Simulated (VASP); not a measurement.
# La (Pm-3n) in VASP: a series of runs

The runs below take La through single point, relaxation of cell and atoms, with PBEsol.

All numbers are computed with VASP 6.6.1; they aren't measurements. Logs are shortened: lines on timing, memory, paths and dates and some standing lists are left out, and cuts for length are marked.

### 1 The cell of the first run

The structure is cubic, space group Pm-3n (No. 223). The conventional cell has a = 6.463 Å, b = 6.463 Å, c = 6.463 Å, α = 90.00°, β = 90.00°, γ = 90.00°. Within 4.7 Å of La (site symmetry m-3) lie 12 La at 3.61 Å. Within 4.3 Å of La (site symmetry -4m2) lie 14 La at 3.23 to 3.96 Å.

### 2 Single point, PBEsol

Input file INCAR:

```
SYSTEM = La
ALGO = Normal ; EDIFF = 1E-6
ENCUT = 520 ; GGA = PS
ISIF = 2 ; ISMEAR = -1
LASPH = .True. ; LCHARG = .True.
LELF = .True. ; LREAL = .False.
LVHAR = .True. ; LWAVE = .False.
NBANDS = 54 ; NELM = 80
PREC = Accurate ; SIGMA = 0.1
```

Input file KPOINTS:

```
k-points
0
Gamma
  4 4 4
  0 0 0
```

Input file POSCAR:

```
La
1.0
    6.4634550875      0.0000000000      0.0000000000
    0.0000000000      6.4634550875      0.0000000000
    0.0000000000      0.0000000000      6.4634550875
La
8
Direct
    0.0000000000      0.0000000000      0.0000000000
    0.5000000000      0.5000000000      0.5000000000
    0.2500000000      0.0000000000      0.5000000000
    0.7500000000      0.0000000000      0.5000000000
    0.5000000000      0.2500000000      0.0000000000
    0.5000000000      0.7500000000      1.0000000000
    1.0000000000      0.5000000000      0.2500000000
    1.0000000000      0.5000000000      0.7500000000
```

Potentials or basis: VASP PAW PBE potentials, release 64 (La).

On the command line:

```sh
> cat potpaw_PBE.64/La/POTCAR > POTCAR
> mpirun -np 1 vasp_std > vasp.out
```

OUTCAR:

```text
SYSTEM = La
   EDIFF = 1E-6
   ENCUT = 520
   GGA = PS
   ISIF = 2
   ISMEAR = -1
   LASPH = .True.
   LREAL = .False.
   NELM = 80
   PREC = Accurate

 ion  position               nearest neighbor table
   1  0.000  0.000  0.000-   3 3.61   4 3.61   5 3.61   6 3.61   7 3.61   8 3.61   3 3.61   4 3.61
                             7 3.61   8 3.61   5 3.61   6 3.61
   2  0.500  0.500  0.500-   3 3.61   4 3.61   5 3.61   6 3.61   7 3.61   8 3.61   5 3.61   6 3.61
                             3 3.61   4 3.61   7 3.61   8 3.61
   3  0.250  0.000  0.500-   4 3.23   4 3.23   1 3.61   1 3.61   2 3.61   2 3.61
   4  0.750  0.000  0.500-   3 3.23   3 3.23   1 3.61   1 3.61   2 3.61   2 3.61
   5  0.500  0.250  0.000-   6 3.23   6 3.23   1 3.61   2 3.61   2 3.61   1 3.61
   6  0.500  0.750  0.000-   5 3.23   5 3.23   1 3.61   2 3.61   2 3.61   1 3.61
   7  0.000  0.500  0.250-   8 3.23   8 3.23   1 3.61   2 3.61   1 3.61   2 3.61
   8  0.000  0.500  0.750-   7 3.23   7 3.23   1 3.61   2 3.61   1 3.61   2 3.61

  LATTYP: Found a simple cubic cell.
 ALAT       =     6.4634550875

  Lattice vectors:

 A1 = (   6.4634550875,   0.0000000000,   0.0000000000)
 A2 = (   0.0000000000,   6.4634550875,   0.0000000000)
 A3 = (   0.0000000000,   0.0000000000,   6.4634550875)

Analysis of symmetry for initial positions (statically):
=====================================================================
 Subroutine PRICEL returns:
 Original cell was already a primitive cell.

 Routine SETGRP: Setting up the symmetry group for a
 simple cubic supercell.

 Subroutine GETGRP returns: Found 48 space group operations
 (whereof 24 operations were pure point group operations)
 out of a pool of 48 trial point group operations.

The static configuration has the point symmetry T_h .
 The point group associated with its full space group is O_h .

Analysis of symmetry for dynamics (positions and initial velocities):
=====================================================================
 Subroutine PRICEL returns:
 Original cell was already a primitive cell.

 Routine SETGRP: Setting up the symmetry group for a
 simple cubic supercell.

 Subroutine GETGRP returns: Found 48 space group operations
 (whereof 24 operations were pure point group operations)
 out of a pool of 48 trial point group operations.

The dynamic configuration has the point symmetry T_h .
 The point group associated with its full space group is O_h .

 Subroutine INISYM returns: Found 48 space group operations
 (whereof 24 operations are pure point group operations),
 and found     1 'primitive' translations

----------------------------------------------------------------------------------------

                                     Primitive cell

  volume of cell :     270.0189

  direct lattice vectors                    reciprocal lattice vectors
     6.463455087  0.000000000  0.000000000     0.154716013  0.000000000  0.000000000
     0.000000000  6.463455087  0.000000000     0.000000000  0.154716013  0.000000000
     0.000000000  0.000000000  6.463455087     0.000000000  0.000000000  0.154716013

  length of vectors
     6.463455087  6.463455087  6.463455087     0.154716013  0.154716013  0.154716013

  position of ions in fractional coordinates (direct lattice)
     0.000000000  0.000000000  0.000000000
     0.500000000  0.500000000  0.500000000
     0.250000000  0.000000000  0.500000000
     0.750000000  0.000000000  0.500000000
     0.500000000  0.250000000  0.000000000
     0.500000000  0.750000000  0.000000000
     0.000000000  0.500000000  0.250000000
     0.000000000  0.500000000  0.750000000

  ion indices of the primitive-cell ions
   primitive index   ion index
                 1           1
                 2           2
                 3           3
                 4           4
                 5           5
                 6           6
                 7           7
                 8           8

----------------------------------------------------------------------------------------

 KPOINTS: k-points

Automatic generation of k-mesh.
 Grid dimensions read from file:
 generate k-points for:    4    4    4

 Generating k-lattice:

  Cartesian coordinates                     Fractional coordinates (reciprocal lattice)
     0.038679003  0.000000000  0.000000000     0.250000000  0.000000000  0.000000000
     0.000000000  0.038679003  0.000000000     0.000000000  0.250000000  0.000000000
     0.000000000  0.000000000  0.038679003     0.000000000  0.000000000  0.250000000

  Length of vectors
     0.038679003  0.038679003  0.038679003

  Shift w.r.t. Gamma in fractional coordinates (k-lattice)
     0.000000000  0.000000000  0.000000000

 Subroutine IBZKPT returns following result:
 ===========================================

 Found     10 irreducible k-points:

 Following reciprocal coordinates:
            Coordinates               Weight
  0.000000  0.000000  0.000000      1.000000
  0.250000  0.000000  0.000000      6.000000
  0.500000  0.000000  0.000000      3.000000
  0.250000  0.250000  0.000000     12.000000
  0.500000  0.250000  0.000000     12.000000
  0.500000  0.500000  0.000000      3.000000
  0.250000  0.250000  0.250000      8.000000
  0.500000  0.250000  0.250000     12.000000
  0.500000  0.500000  0.250000      6.000000
  0.500000  0.500000  0.500000      1.000000
   k-points           NKPTS =     10   k-points in BZ     NKDIM =     10   number of bands    NBANDS=     54
   number of dos      NEDOS =    301   number of ions     NIONS =      8
   total plane-waves  NPLWV = 110592
   dimension x,y,z NGX =    48 NGY =   48 NGZ =   48
   dimension x,y,z NGXF=    96 NGYF=   96 NGZF=   96
   ions per type =               8
   NGX,Y,Z   is equivalent  to a cutoff of  12.35, 12.35, 12.35 a.u.
   NGXF,Y,Z  is equivalent  to a cutoff of  24.69, 24.69, 24.69 a.u.
 SYSTEM =  La
   PREC   = accura    normal or accurate (medium, high low for compatibility)
   ISTART =      0    job   : 0-new  1-cont  2-samecut
   ICHARG =      2    charge: 1-file 2-atom 10-const
   ISPIN  =      1    spin polarized calculation?
   LNONCOLLINEAR =      F non collinear calculations
   LSORBIT =      F    spin-orbit coupling
   LASPH  =      T    aspherical Exc in radial PAW
   ENCUT  =  520.0 eV  38.22 Ry    6.18 a.u.  12.02 12.02 12.02*2*pi/ulx,y,z
   NELM   =     80;   NELMIN=  2; NELMDL= -5     # of ELM steps
   EDIFF  = 0.1E-05   stopping-criterion for ELM
   LREAL  =      F    real-space projection
[... 7 lines left out ...]
   TEBEG  =    0.0;   TEEND  =   0.0 temperature during run
   PSTRESS=    0.0 pullay stress
   NELECT =      88.0000    total number of electrons
   NUPDOWN=      -1.0000    fix difference up-down
   EMIN   =  10.00;   EMAX   =-10.00  energy-range for DOS
   EFERMI =   0.00;   METHOD = LEGACY
   ISMEAR =    -1;   SIGMA  =   0.10  broadening in eV -4-tet -1-fermi 0-gaus
   EFERMI_NEDOS =   21; number of points for ismear=-14 and -15
   IALGO  =     38    algorithm
   IMIX   =      4    mixing-type and parameters
     AMIX     =   0.40;   BMIX     =  1.00
     AMIX_MAG =   1.60;   BMIX_MAG =  1.00
  volume/ion in A,a.u.               =      33.75       227.77
  Fermi-wavevector in a.u.,A,eV,Ry     =   1.126603  2.128971 17.268988  1.269235
  Thomas-Fermi vector in A             =   2.263286
   LORBIT       =      0    0 simple, 1 ext, 2 COOP (PROOUT), +10 PAW based schemes
   GGA     = PS    functional components
   LHFCALC =     F    Hartree Fock is set to
   AEXX    =    0.0000 exact exchange contribution
   IVDW    =     0    specifies the selected vdW correction
   LEPSILON=     F    determine dielectric tensor
   LRPA    =     F    only Hartree local field effects (RPA)
 non-spin polarized calculation
  energy-cutoff  :      520.00
  volume of cell :      270.02
 maximum number of plane-waves:      7312
   NGX = 25   NGY = 25   NGZ = 25

 number of electron      87.9999984 magnetization

 Free energy of the ion-electron system (eV)
  ---------------------------------------------------
  ext. energy  EPLUGINS =         0.00000000
  ---------------------------------------------------
  free energy    TOTEN  =       -42.09808351 eV

  energy without entropy =      -41.62023491  energy(sigma->0) =      -41.85915921

 E-fermi :   8.5878     XC(G=0): -10.0672

 val. band max:        8.5574028078   @ k =   0.2500   0.0000   0.0000
 cond. band min:       8.5973933527   @ k =   0.5000   0.2500   0.0000
 fundamental gap:      0.0399905449
 Fermi energy:         8.5877904646

 k-point     1 :       0.0000    0.0000    0.0000
  band No.  band energies     occupation
      1     -24.0858      2.00000
      2     -23.8825      2.00000
      3     -23.8825      2.00000
      4     -23.7931      2.00000
      5     -23.6906      2.00000
      6     -23.6019      2.00000
[... 46 lines left out ...]
     53       9.7116      0.00003
     54       9.7134      0.00003

 k-point     2 :       0.2500    0.0000    0.0000
  band No.  band energies     occupation
      1     -24.0508      2.00000
      2     -23.9004      2.00000
      3     -23.8535      2.00000
      4     -23.7969      2.00000
      5     -23.7017      2.00000
      6     -23.6393      2.00000
[... 46 lines left out ...]
     53       9.7891      0.00001
     54       9.8887      0.00000

 k-point     3 :       0.5000    0.0000    0.0000
  band No.  band energies     occupation
      1     -23.9697      2.00000
      2     -23.9697      2.00000
      3     -23.8013      2.00000
      4     -23.8013      2.00000
      5     -23.7034      2.00000
      6     -23.7034      2.00000
[... 46 lines left out ...]
     53       9.7229      0.00002
     54       9.7229      0.00002

 k-point     4 :       0.2500    0.2500    0.0000
  band No.  band energies     occupation
      1     -24.0171      2.00000
      2     -23.8845      2.00000
      3     -23.8541      2.00000
      4     -23.7967      2.00000
      5     -23.7150      2.00000
      6     -23.6528      2.00000
[... 46 lines left out ...]
     53       9.7623      0.00002
     54       9.8348      0.00001

 k-point     5 :       0.5000    0.2500    0.0000
  band No.  band energies     occupation
      1     -23.9497      2.00000
      2     -23.9290      2.00000
      3     -23.8214      2.00000
      4     -23.7785      2.00000
      5     -23.7344      2.00000
      6     -23.7042      2.00000
[... 46 lines left out ...]
     53       9.6236      0.00006
     54       9.9337      0.00000

 k-point     6 :       0.5000    0.5000    0.0000
  band No.  band energies     occupation
      1     -23.9190      2.00000
      2     -23.8524      2.00000
      3     -23.8524      2.00000
      4     -23.8018      2.00000
      5     -23.7274      2.00000
      6     -23.7049      2.00000
[... 46 lines left out ...]
     53       9.7454      0.00002
     54       9.8327      0.00001

 k-point     7 :       0.2500    0.2500    0.2500
  band No.  band energies     occupation
      1     -23.9836      2.00000
      2     -23.8538      2.00000
      3     -23.8538      2.00000
      4     -23.8077      2.00000
      5     -23.7254      2.00000
      6     -23.6531      2.00000
[... 46 lines left out ...]
     53       9.8035      0.00001
     54       9.8757      0.00001

 k-point     8 :       0.5000    0.2500    0.2500
  band No.  band energies     occupation
      1     -23.9090      2.00000
      2     -23.9090      2.00000
      3     -23.7981      2.00000
      4     -23.7981      2.00000
      5     -23.7304      2.00000
      6     -23.7304      2.00000
[... 46 lines left out ...]
     53       9.8755      0.00001
     54       9.8886      0.00000

 k-point     9 :       0.5000    0.5000    0.2500
  band No.  band energies     occupation
      1     -23.8747      2.00000
      2     -23.8322      2.00000
      3     -23.8322      2.00000
      4     -23.7910      2.00000
      5     -23.7384      2.00000
      6     -23.7259      2.00000
[... 46 lines left out ...]
     53      10.0546      0.00000
     54      10.0893      0.00000

 k-point    10 :       0.5000    0.5000    0.5000
  band No.  band energies     occupation
      1     -23.7943      2.00000
      2     -23.7943      2.00000
      3     -23.7647      2.00000
      4     -23.7647      2.00000
      5     -23.7647      2.00000
      6     -23.7647      2.00000
[... 46 lines left out ...]
     53      10.1165      0.00000
     54      10.1166      0.00000

------------------------ aborting loop because EDIFF is reached ----------------------------------------

  FORCE on cell =-STRESS in cart. coord.  units (eV):
  Direction    XX          YY          ZZ          XY          YZ          ZX
  --------------------------------------------------------------------------------------
  -------------------------------------------------------------------------------------
  Total        0.0867773      0.0867773      0.0867773      0.0000000     -0.0000000      0.0000000
  in kB        0.5148997      0.5148997      0.5148997      0.0000000     -0.0000000      0.0000000
  external PRESSURE =       0.5148997 kB  Pullay stress =       0.0000000 kB

 VOLUME and BASIS-vectors are now :
 -----------------------------------------------------------------------------
  energy-cutoff  :      520.00
  volume of cell :      270.02
      direct lattice vectors                 reciprocal lattice vectors
     6.463455087  0.000000000  0.000000000     0.154716013  0.000000000  0.000000000
     0.000000000  6.463455087  0.000000000     0.000000000  0.154716013  0.000000000
     0.000000000  0.000000000  6.463455087     0.000000000  0.000000000  0.154716013

 POSITION                                       TOTAL-FORCE (eV/Angst)
 -----------------------------------------------------------------------------------
      0.00000      0.00000      0.00000         0.000000     -0.000000      0.000000
      3.23173      3.23173      3.23173         0.000000     -0.000000      0.000000
      1.61586      0.00000      3.23173        -0.000000     -0.000000      0.000000
      4.84759      0.00000      3.23173         0.000000     -0.000000     -0.000000
      3.23173      1.61586      0.00000        -0.000000      0.000000     -0.000000
      3.23173      4.84759      0.00000         0.000000     -0.000000      0.000000
      0.00000      3.23173      1.61586        -0.000000      0.000000      0.000000
      0.00000      3.23173      4.84759        -0.000000      0.000000      0.000000
 -----------------------------------------------------------------------------------
    total drift:                                0.000000     -0.000000      0.000000

  FREE ENERGIE OF THE ION-ELECTRON SYSTEM (eV)
  ---------------------------------------------------
  free  energy   TOTEN  =       -42.0980835134 eV

  energy  without entropy=      -41.6202349055  energy(sigma->0) =      -41.85915921
```

Wall time 6.6 min (1 thread of Intel Xeon Platinum 8259CL at 2.50GHz (Skylake/Cascade Lake), shared host); peak memory 0.38 GiB.

Results:

```
Free energy            : -42.0981 eV
Pressure               : 0.1 GPa
Band gap on the k mesh : zero (bands 44 and 45 overlap by 0.03 eV)
```

Caveat: the PAW data sets were made with another functional, which shifts forces and pressure a little; spin-orbit coupling is left out, which moves the levels of the heavy elements.

(Continued in part 2 of 2.)

The gap in the log of VASP goes by the Fermi energy; the results here count the filled bands.